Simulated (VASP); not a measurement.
# BP in VASP: single point with r2SCAN+rVV10

Aim: the single point of BP with r2SCAN+rVV10.

Everything below comes from runs of VASP 6.6.1. Logs are shortened: lines on timing, memory, paths and dates and some standing lists are left out, and cuts for length are marked.

## 1. The cell of the first run

The cell holds a slab with vacuum, 2 atoms: a = 3.219 Å, b = 3.219 Å, c = 21.400 Å, α = 90.00°, β = 90.00°, γ = 120.00°.

## 2. Single point, r2SCAN+rVV10

Contents of POSCAR:

```
BP
1.0
    3.2194158347      0.0000000000      0.0000000000
   -1.6097079173      2.7880958982      0.0000000000
    0.0000000000      0.0000000000     21.4000000000
B P
1 1
Direct
    0.3333333333      0.6666666667      0.6664942571
    0.6666666667      0.3333333333      0.6664973198
```

Contents of INCAR.step1:

```
SYSTEM = BP
PREC = Accurate
ENCUT = 460
ISMEAR = 0
SIGMA = 0.04
LREAL = .False.
LASPH = .True.
NELM = 120
LDIPOL = .True.
IDIPOL = 3
DIPOL = 0.5 0.5 0.666
NBANDS = 11
GGA = PE
ALGO = Normal
EDIFF = 1E-5
LWAVE = .True.
LCHARG = .False.
GGA_COMPAT = .False.
NELMDL = -8
```

Contents of INCAR.step2:

```
SYSTEM = BP
PREC = Accurate
ENCUT = 460
EDIFF = 1E-6
ISMEAR = 0
SIGMA = 0.04
LREAL = .False.
LASPH = .True.
NELM = 120
ALGO = Normal
ISIF = 2
LWAVE = .False.
LCHARG = .False.
LDIPOL = .True.
IDIPOL = 3
DIPOL = 0.5 0.5 0.666
METAGGA = R2SCAN
LMIXTAU = .True.
LUSE_VDW = .True.
IVDW_NL = 2
BPARAM = 11.95
CPARAM = 0.0093
NBANDS = 11
ISTART = 1
GGA_COMPAT = .False.
```

Contents of KPOINTS:

```
regular mesh
0
Gamma
  12 12 1
  0 0 0
```

Potentials or basis: VASP PAW PBE potentials, release 64 (B, P).

Run with:

```console
$ cat potpaw_PBE.64/B/POTCAR potpaw_PBE.64/P/POTCAR > POTCAR
$ cp INCAR.step1 INCAR
$ mpirun -np 1 vasp_std > vasp.out
$ cp INCAR.step2 INCAR
$ mpirun -np 1 vasp_std > vasp.out
```

OUTCAR:

```text
SYSTEM = BP
   PREC = Accurate
   ENCUT = 460
   EDIFF = 1E-6
   ISMEAR = 0
   LREAL = .False.
   LASPH = .True.
   NELM = 120
   ISIF = 2
   METAGGA = R2SCAN
   IVDW_NL = 2
   BPARAM = 11.95
   ISTART = 1

 ion  position               nearest neighbor table
   1  0.333  0.667  0.666-   2 1.86   2 1.86   2 1.86
   2  0.667  0.333  0.666-   1 1.86   1 1.86   1 1.86

  LATTYP: Found a hexagonal cell.
 ALAT       =     3.2194158347
 C/A-ratio  =     6.6471686476

  Lattice vectors:

 A1 = (   3.2194158347,   0.0000000000,   0.0000000000)
 A2 = (  -1.6097079173,   2.7880958982,   0.0000000000)
 A3 = (   0.0000000000,   0.0000000000,  21.4000000000)

Analysis of symmetry for initial positions (statically):
=====================================================================
 Subroutine PRICEL returns:
 Original cell was already a primitive cell.

 Routine SETGRP: Setting up the symmetry group for a
 hexagonal supercell.

 Subroutine GETGRP returns: Found 12 space group operations
 (whereof  6 operations were pure point group operations)
 out of a pool of 24 trial point group operations.

The static configuration has the point symmetry C_3v.
 The point group associated with its full space group is D_3h.

Analysis of symmetry for dynamics (positions and initial velocities):
=====================================================================
 Subroutine PRICEL returns:
 Original cell was already a primitive cell.

 Routine SETGRP: Setting up the symmetry group for a
 hexagonal supercell.

 Subroutine GETGRP returns: Found 12 space group operations
 (whereof  6 operations were pure point group operations)
 out of a pool of 24 trial point group operations.

The dynamic configuration has the point symmetry C_3v.
 The point group associated with its full space group is D_3h.

 Subroutine INISYM returns: Found 12 space group operations
 (whereof  6 operations are pure point group operations),
 and found     1 'primitive' translations

----------------------------------------------------------------------------------------

                                     Primitive cell

  volume of cell :     192.0873

  direct lattice vectors                    reciprocal lattice vectors
     3.219415835  0.000000000  0.000000000     0.310615357  0.179333860  0.000000000
    -1.609707917  2.788095898  0.000000000     0.000000000  0.358667720  0.000000000
[... 91 lines left out ...]
   NUPDOWN=      -1.0000    fix difference up-down
   EMIN   =  10.00;   EMAX   =-10.00  energy-range for DOS
   EFERMI =   0.00;   METHOD = LEGACY
   ISMEAR =     0;   SIGMA  =   0.04  broadening in eV -4-tet -1-fermi 0-gaus
   EFERMI_NEDOS =   21; number of points for ismear=-14 and -15
   IALGO  =     38    algorithm
   IMIX   =      4    mixing-type and parameters
     AMIX     =   0.40;   BMIX     =  1.00
     AMIX_MAG =   1.60;   BMIX_MAG =  1.00
  volume/ion in A,a.u.               =      96.04       648.13
  Fermi-wavevector in a.u.,A,eV,Ry     =   0.567464  1.072352  4.381292  0.322016
  Thomas-Fermi vector in A             =   1.606287
   LORBIT       =      0    0 simple, 1 ext, 2 COOP (PROOUT), +10 PAW based schemes
   METAGGA = R2SCAN    functional components
   LHFCALC =     F    Hartree Fock is set to
   AEXX    =    0.0000 exact exchange contribution
   IVDW_NL    =     2    kernel type
   BPARAM     =11.9500
   IVDW    =     0    specifies the selected vdW correction
   LEPSILON=     F    determine dielectric tensor
   LRPA    =     F    only Hartree local field effects (RPA)
 non-spin polarized calculation
 Gauss-broadening in eV      SIGMA  =   0.04
  energy-cutoff  :      460.00
  volume of cell :      192.09
 maximum number of plane-waves:      4335
 NGX is ok and might be reduce to    24
   NGX = 11   NGY = 11   NGZ = 75

 number of electron       7.9999999 magnetization

 dipolmoment           0.000000      0.000000     -0.000362 electrons x Angstroem

 Free energy of the ion-electron system (eV)
  ---------------------------------------------------
  ext. energy  EPLUGINS =         0.00000000
  ---------------------------------------------------
  free energy    TOTEN  =       -16.21078746 eV

  energy without entropy =      -16.21078746  energy(sigma->0) =      -16.21078746

 E-fermi :  -3.5728     XC(G=0):  -1.9662

 val. band max:       -3.7785484383   @ k =   0.3333   0.3333   0.0000
 cond. band min:      -2.6621647047   @ k =   0.3333   0.3333   0.0000
 fundamental gap:      1.1163837336
 Fermi energy:        -3.5728406715

 k-point     1 :       0.0000    0.0000    0.0000
  band No.  band energies     occupation
      1     -18.1473      2.00000
      2      -8.1041      2.00000
      3      -5.5282      2.00000
      4      -5.5282      2.00000
      5       0.3696      0.00000
      6       1.1966      0.00000
      7       1.1966      0.00000
      8       1.5367      0.00000
      9       1.7025      0.00000
     10       2.3069      0.00000
     11       2.6438      0.00000
[... 239 lines left out ...]
 k-point    19 :       0.3333    0.3333    0.0000
  band No.  band energies     occupation
      1     -14.4828      2.00000
      2     -12.1894      2.00000
      3     -10.2952      2.00000
      4      -3.7785      2.00000
      5      -2.6622      0.00000
      6       3.0027      0.00000
      7       4.0104      0.00000
      8       5.2206      0.00000
      9       6.4631      0.00000
     10       7.4222      0.00000
     11       7.5818      0.00000

------------------------ aborting loop because EDIFF is reached ----------------------------------------

 vacuum level on the upper side and lower side of the slab       (xc-potential included)         0.008         0.013

  FORCE on cell =-STRESS in cart. coord.  units (eV):
  Direction    XX          YY          ZZ          XY          YZ          ZX
  --------------------------------------------------------------------------------------
  -------------------------------------------------------------------------------------
  Total       -0.6631012     -0.6631012     -0.0098485     -0.0000000      0.0000000      0.0000000
  in kB       -5.5308491     -5.5308491     -0.0821451     -0.0000000      0.0000000      0.0000000
  external PRESSURE =      -3.7146144 kB  Pullay stress =       0.0000000 kB

 VOLUME and BASIS-vectors are now :
 -----------------------------------------------------------------------------
  energy-cutoff  :      460.00
  volume of cell :      192.09
      direct lattice vectors                 reciprocal lattice vectors
     3.219415835  0.000000000  0.000000000     0.310615357  0.179333860  0.000000000
    -1.609707917  2.788095898  0.000000000     0.000000000  0.358667720  0.000000000
     0.000000000  0.000000000 21.400000000     0.000000000  0.000000000  0.046728972

 POSITION                                       TOTAL-FORCE (eV/Angst)
 -----------------------------------------------------------------------------------
     -0.00000      1.85873     14.26298        -0.000000      0.000000     -0.000000
      1.60971      0.92937     14.26304         0.000000     -0.000000      0.000000
 -----------------------------------------------------------------------------------
    total drift:                               -0.000001      0.000001     -0.039547

  FREE ENERGIE OF THE ION-ELECTRON SYSTEM (eV)
  ---------------------------------------------------
  free  energy   TOTEN  =       -16.2107874596 eV

  energy  without entropy=      -16.2107874596  energy(sigma->0) =      -16.21078746

 vacuum level on the upper side and lower side of the slab         1.534         1.542
```

OSZICAR.step1:

```text
N       E                     dE             d eps       ncg     rms          rms(c)
DAV:   1     0.441697027238E+02    0.44170E+02   -0.24378E+03   418   0.434E+02
DAV:   2    -0.863775070258E+01   -0.52807E+02   -0.47797E+02   620   0.902E+01
DAV:   3    -0.129444518255E+02   -0.43067E+01   -0.42980E+01   561   0.329E+01
[... 13 lines left out ...]
DAV:  17    -0.121702055248E+02   -0.12264E-03   -0.67767E-06   581   0.116E-02    0.112E-02
DAV:  18    -0.121706382764E+02   -0.43275E-03   -0.54295E-05   495   0.225E-02    0.432E-03
DAV:  19    -0.121706691191E+02   -0.30843E-04   -0.22748E-06   553   0.589E-03    0.279E-03
DAV:  20    -0.121707040215E+02   -0.34902E-04   -0.27178E-06   491   0.498E-03    0.540E-04
DAV:  21    -0.121707113875E+02   -0.73660E-05   -0.30366E-07   526   0.170E-03
   1 F= -.12170711E+02 E0= -.12170711E+02  d E =-.462860E-17
```

It took 7.9 min on 1 thread of Intel Xeon 8481C, shared host; peak memory 0.62 GiB.

What came out:

| Item | Value |
| --- | --- |
| Free energy | -16.2108 eV |
| Band gap on the k mesh | 1.12 eV |

Caveat: the PAW data sets were made with another functional, which shifts forces and pressure a little.
